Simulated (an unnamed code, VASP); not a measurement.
**CdS5: VASP beside the unnamed code**

POSCAR

```
CdS5
1.0
    2.9812331219     -3.3194706827      0.0243104739
    2.9812331219      3.3194706827      0.0243104739
   -2.6822611823      0.0000000000      8.8380358408
Cd S
1 5
Direct
    0.0322018277      0.9677981723      0.0000000000
    0.7052603230      0.1887998574      0.6713392720
    0.9377446995      0.0622553005      0.5000000000
    0.8112001426      0.2947396770      0.3286607280
    0.5953124665      0.9357194593      0.1438413770
    0.0642805407      0.4046875335      0.8561586230
```

Contents of INCAR.step1:

```
  PREC = Accurate
  ENCUT = 550
  ISMEAR = 0
  SIGMA = 0.02
  LREAL = False
  LASPH = True
  NELM = 120
  NBANDS = 30
  GGA = PE
  ALGO = Normal
  EDIFF = 1E-5
  LWAVE = True
  LCHARG = False
  GGA_COMPAT = False
```

INCAR.step2

```
  PREC = Accurate
  ENCUT = 550
  EDIFF = 1E-6
  ISMEAR = 0
  SIGMA = 0.02
  LREAL = False
  LASPH = True
  NELM = 120
  ALGO = Normal
  ISIF = 2
  LWAVE = False
  LCHARG = False
  METAGGA = R2SCAN
  LMIXTAU = True
  NBANDS = 30
  ISTART = 1
  GGA_COMPAT = False
```

KPOINTS

```
Automatic mesh
0
Gamma
  6 6 4
```

Input for the unnamed code:

```yaml
crystal:
  lattice:
    - [2.9812331219, -3.3194706827, 0.0243104739]
    - [2.9812331219, 3.3194706827, 0.0243104739]
    - [-2.6822611823, 0.0, 8.8380358408]
  atoms:
    - { symbol: Cd, position: [0.0322018277, 0.9677981723, 0.0] }
    - { symbol: S, position: [0.705260323, 0.1887998574, 0.671339272] }
    - { symbol: S, position: [0.9377446995, 0.0622553005, 0.5] }
    - { symbol: S, position: [0.8112001426, 0.294739677, 0.328660728] }
    - { symbol: S, position: [0.5953124665, 0.9357194593, 0.143841377] }
    - { symbol: S, position: [0.0642805407, 0.4046875335, 0.856158623] }
basis:
  ecutwfc: 500
kpoints:
  mp_grid: { grid: [6, 6, 4] }
hamiltonian:
  xc: r2scan
scf:
  occupations: { method: gaussian, width: 0.02 }
output:
  forces: true
  stress: true
  eigenvalues: true
```

Alike in both runs: task single point; functional r2SCAN; k mesh 6 × 6 × 4; occupations gaussian, width 0.02 eV; no spin polarisation.

|  | VASP | unnamed code |
| --- | --- | --- |
| version | VASP 6.6.1 | unnamed code |
| potentials or method | VASP PAW PBE potentials, release 64 (Cd, S) | scalar-relativistic, plane waves, PAW |
| plane-wave cutoff (eV) | 550 | 500 |
| valence electrons in the cell | 42 | 50 |

VASP gave:

| Quantity | Value |
| --- | --- |
| gap on the k mesh at the Fermi level (eV) | 1.74 |
| least direct gap on the mesh (eV) | 1.96 |
| pressure (GPa) | -1.5 |
| traceless stress, the component that is largest in VASP (GPa) | -0.55 |
| rms of the force components (eV/Å) | 0.149 |

Question: What did the unnamed code give for the same quantities?

Answer: gap on the k mesh at the Fermi level (eV): 1.73; least direct gap on the mesh (eV): 1.94; pressure (GPa): -1.3; traceless stress, the component that is largest in VASP (GPa): -0.36; rms of the force components (eV/Å): 0.094.

VASP's potentials were made for PBE, not for r2SCAN. Atom by atom the forces differ by 0.059 eV/Å (rms over components). With one functional, cell and mesh, what is left measures potentials, basis and numerics. VASP's potentials hold 42 valence electrons a cell and the unnamed code's 50, so a difference there can come from the potentials and not from the codes.

How long it took:

|  | VASP | unnamed code |
| --- | --- | --- |
| wall time | not given | 18 s |
| run on | 1 core | 1 thread |
| processor | virtual AMD Turin | Intel Xeon 6975P-C (Granite Rapids) |
| launch command | `mpirun -np 1 vasp_std > vasp.out` | `dft run input.yaml --threads 1 --pin off --max-ram 2560MiB --backend cpu --events-out ev --progress --plain --runs-dir out` |

Each time is that of a single run on a host shared with other jobs, which can slow it. A run may also have computed things that aren't shown. The unnamed code was a development build.
